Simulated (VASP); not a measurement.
Input of a VASP 6.6.1 run:

INCAR

```
PREC = Accurate ; ENCUT = 520
EDIFF = 1E-6 ; ISMEAR = -1
SIGMA = 0.01 ; LREAL = Auto
LASPH = T ; NELM = 120
ALGO = Normal ; ISIF = 2
LWAVE = F ; LCHARG = T
GGA = CA ; LELF = T
LVHAR = T ; NELECT = 130.0
NBANDS = 88 ; GGA_COMPAT = F
```

KPOINTS

```
Automatic mesh
0
Gamma
  1 1 1
  0.25 0.25 0.25
```

POSCAR

```
AlSi16C16
1.0
    6.1879230300      0.0000000600      0.0000000000
   -3.0939615600      5.3588985100      0.0000000000
    0.0000000000      0.0000000000     10.1287833600
Si C Al
16 16 1
Direct
    0.3355147600      0.1658086500      0.9433346200
    0.1658498200      0.3315574200      0.4342849700
    0.0189497600      0.0124928600      0.6756456800
    0.0023649000     -0.0008627000      0.1913151200
    0.3215026700      0.6604721400      0.9516519600
    0.1655072300      0.8291517300      0.4354351200
   -0.0049491400      0.5014831400      0.6821004900
    0.0006220100      0.4989876000      0.1953477400
    0.8407225600      0.1738061800      0.9509608800
    0.6680624400      0.3316826500      0.4356011500
    0.4871765100      0.0132431400      0.6768111400
    0.4997807000     -0.0001171100      0.1908600300
    0.8384772900      0.6616700400      0.9498287500
    0.6661577400      0.8318811100      0.4364510200
    0.4872165200      0.4793079800      0.6752039600
    0.5007001000      0.4989207400      0.1910467300
    0.3305630600      0.1689666400      0.7541482400
    0.1678147500      0.3337392900      0.2511476700
    0.0018633600     -0.0023529400      0.4960535100
    0.0083237500      0.0012356600      0.0076167200
    0.3208112100      0.6671779200      0.7537279700
    0.1663865400      0.8331809800      0.2522404800
    0.0009438500      0.4957411500      0.4984719200
   -0.0011393800      0.4983671900      0.0126431000
    0.8351177500      0.1769312900      0.7532676800
    0.6663574200      0.3331858700      0.2517857100
    0.4996859400     -0.0022605600      0.4970657600
    0.4999411200      0.0023817400      0.0054203100
    0.8329569000      0.6644247900      0.7520801500
    0.6664512100      0.8339512600      0.2512301900
    0.4997609900      0.4960136800      0.4955589200
    0.4966514600      0.4956219200      0.0059789400
   -0.3371650400     -0.1666742400      0.8115276700
```

Potentials or basis: VASP PAW LDA potentials, release 64 (Si, C, Al).

The run is started by

```sh
$ cat potpaw_LDA.64/Si/POTCAR potpaw_LDA.64/C/POTCAR potpaw_LDA.64/Al/POTCAR > POTCAR
$ mpirun -np 1 vasp_std > vasp.out
```

Question: Predict the largest force.

Answer: 0.363 eV/Å.

Forces on the atoms (eV/Å):
```
Si  -0.158  0.151  0.001
Si   0.118 -0.039  0.016
Si  -0.002 -0.019  0.068
Si  -0.186  0.140  0.068
Si  -0.027  0.068 -0.094
Si   0.138 -0.048 -0.004
Si   0.226 -0.028  0.020
Si  -0.169  0.058 -0.061
Si  -0.069  0.128  0.034
Si   0.082 -0.046 -0.130
Si   0.016 -0.017 -0.101
Si  -0.095  0.099 -0.043
Si  -0.122  0.017  0.037
Si   0.122 -0.061 -0.019
Si  -0.077  0.067  0.049
Si  -0.091  0.053 -0.053
C    0.026 -0.056 -0.092
C    0.062 -0.183  0.070
C   -0.165  0.120  0.038
C   -0.107 -0.037 -0.223
C    0.293 -0.142  0.001
C    0.215 -0.095 -0.045
C   -0.274  0.236  0.028
C   -0.031 -0.026  0.040
C    0.087 -0.227  0.020
C    0.120 -0.096  0.026
C   -0.197  0.114  0.050
C   -0.028 -0.098  0.203
C    0.134 -0.004  0.039
C    0.183 -0.087  0.014
C   -0.145  0.084  0.121
C    0.211 -0.060  0.001
Al  -0.090  0.035 -0.080
```

Caveat: the k points lie up to 0.59 Å⁻¹ apart; the cell carries a net charge on a neutralising background, which shifts energy and pressure.

The LDA single point behind this (33 atoms in its input) took 5.5 min (wall time) on one MPI rank of Intel Xeon 8481C. The host was shared, so the time is rough.
